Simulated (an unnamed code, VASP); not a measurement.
TePb in VASP and in the unnamed code

```
Pb Te
1.0
     0.00000    3.28492    3.28492
     3.28492    0.00000    3.28492
     3.28492    3.28492    0.00000
Pb Te
1 1
Cartesian
  0.0000 0.0000 0.0000
  3.2849 3.2849 3.2849
```

Alike in both runs: functional PBE; k mesh 8 × 8 × 8; occupations gaussian, width 0.02 eV; no spin polarisation.

The unnamed code relaxed the structure, and its values are those at the end. VASP's run is a single point on that final structure, the one shown.

|  | VASP | unnamed code |
| --- | --- | --- |
| version | VASP 6.6.1 | unnamed code |
| potentials or method | VASP PAW PBE potentials, release 64 (Pb_d, Te) | scalar-relativistic, plane waves, PAW |
| plane-wave cutoff (eV) | 500 | 600 |
| valence electrons in the cell | 20 | 30 |

The unnamed code gave:

| Item | Value |
| --- | --- |
| gap on the k mesh at the Fermi level (eV) | 0.83 |
| least direct gap on the mesh (eV) | 0.83 |
| pressure (GPa) | 0.0 |

What did VASP give for the same quantities?

gap on the k mesh at the Fermi level (eV): 0.83; least direct gap on the mesh (eV): 0.83; pressure (GPa): -0.1.

VASP's potentials hold 20 valence electrons a cell and the unnamed code's 30, so a difference there can come from the potentials and not from the codes.

Spin-orbit coupling is off throughout.

Time and hardware:

- unnamed code: 2.8 s of wall time on 4 threads of an Intel Xeon 6975P-C (Granite Rapids), started by `dft run input.yaml --threads 4 --pin off --max-ram 12288MiB --backend cpu --events-out ev --progress --plain --runs-dir out`.

Each time is that of a single run on a shared host, so it is rough. The unnamed code's time covers its whole relaxation, of 5 steps. The unnamed code was a development build. These times show the scale of the cost.
